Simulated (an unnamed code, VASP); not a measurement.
## CuRu2 in VASP and in the unnamed code

```xyz
3
Lattice="4.2958 0.0000 0.0000 -2.1479 3.7203 0.0000 0.0000 0.0000 2.5845" Properties=species:S:1:pos:R:3 pbc="T T T"
Cu    0.0000    0.0000    0.0000
Ru    0.0000    2.4802    1.2922
Ru    2.1479    1.2401    1.2922
```

Alike in both runs: functional PBE; k mesh 12 × 12 × 18; occupations gaussian, width 0.1 eV; no spin polarisation.

The unnamed code relaxed the structure, and its values are those at the end. VASP's run is a single point on that final structure, the one shown.

|  | VASP | unnamed code |
| --- | --- | --- |
| version | VASP 6.6.1 | unnamed code |
| potentials or method | VASP PAW PBE potentials, release 64 (Cu, Ru_pv) | scalar-relativistic, plane waves, PAW |
| plane-wave cutoff (eV) | 520 | 420 |
| valence electrons in the cell | 39 | 51 |

The unnamed code gave:

```
gap on the k mesh at the Fermi level (eV) : none
pressure (GPa)                            : 0.0
```

Task: Estimate VASP's values.

Result: gap on the k mesh at the Fermi level (eV): none; pressure (GPa): -0.5.

A gap of «none» marks a metal or a gap that the smearing closes. The functional is the same, so the differences come from potentials, cutoffs and numerics. VASP's potentials hold 39 valence electrons a cell and the unnamed code's 51, so a difference there can come from the potentials and not from the codes.

Run times:

- unnamed code: 51 s of wall time on 1 thread of an AMD EPYC 7R43 (Zen 3), started by `dft run input.yaml --threads 1 --pin off --max-ram 2560MiB --backend cpu --events-out ev --progress --plain --runs-dir out`.

Each time is that of a single run on a shared host, so it is rough. The unnamed code's time covers its whole relaxation, of 5 steps. The unnamed code was a development build. These times show the scale of the cost.
